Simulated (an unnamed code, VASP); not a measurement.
**One calculation of SiGe, two programs**

```
Si Ge
1.0
     3.86949    0.00000    0.00000
    -1.93475    3.35108    0.00000
     0.00000    0.00000    6.39475
Si Ge
2 2
Direct
  0.66667 0.33333 0.87450
  0.33333 0.66667 0.37450
  0.66667 0.33333 0.48486
  0.33333 0.66667 0.98486
```

Alike in both runs: task single point; functional LDA; k mesh 12 × 12 × 6; occupations gaussian, width 0.03 eV; no spin polarisation.

|  | VASP | unnamed code |
| --- | --- | --- |
| version | VASP 6.6.1 | unnamed code |
| potentials or method | VASP PAW LDA potentials, release 64 (Si, Ge_d), cutoff 520 eV | scalar-relativistic, plane waves, PAW |
| valence electrons in the cell | 36 | 36 |

The unnamed code gave:

```
gap on the k mesh at the Fermi level (eV)                     : none
pressure (GPa)                                                : 0.4
traceless stress, the component that is largest in VASP (GPa) : -3.50
rms of the force components (eV/Å)                            : 0.613
```

What did VASP give for the same quantities?

gap on the k mesh at the Fermi level (eV): none; pressure (GPa): 0.5; traceless stress, the component that is largest in VASP (GPa): -3.52; rms of the force components (eV/Å): 0.615.

LDA's correlation is that of Perdew and Zunger in VASP and of Perdew and Wang (1992) in the unnamed code. Atom by atom the forces differ by 0.002 eV/Å (rms over components). A gap of «none» marks a metal or a gap that the smearing closes.

Cost of the runs:

- unnamed code: 23 s of wall time on 1 thread of an Arm Neoverse N1, started by `dft run input.yaml --threads 1 --pin off --max-ram 2048MiB --backend cpu --events-out ev --progress --plain --runs-dir out`.

Each run was timed once on a shared host, so it is rough. A time includes anything else that the run computed. The unnamed code was a development build. These times show the scale of the cost.
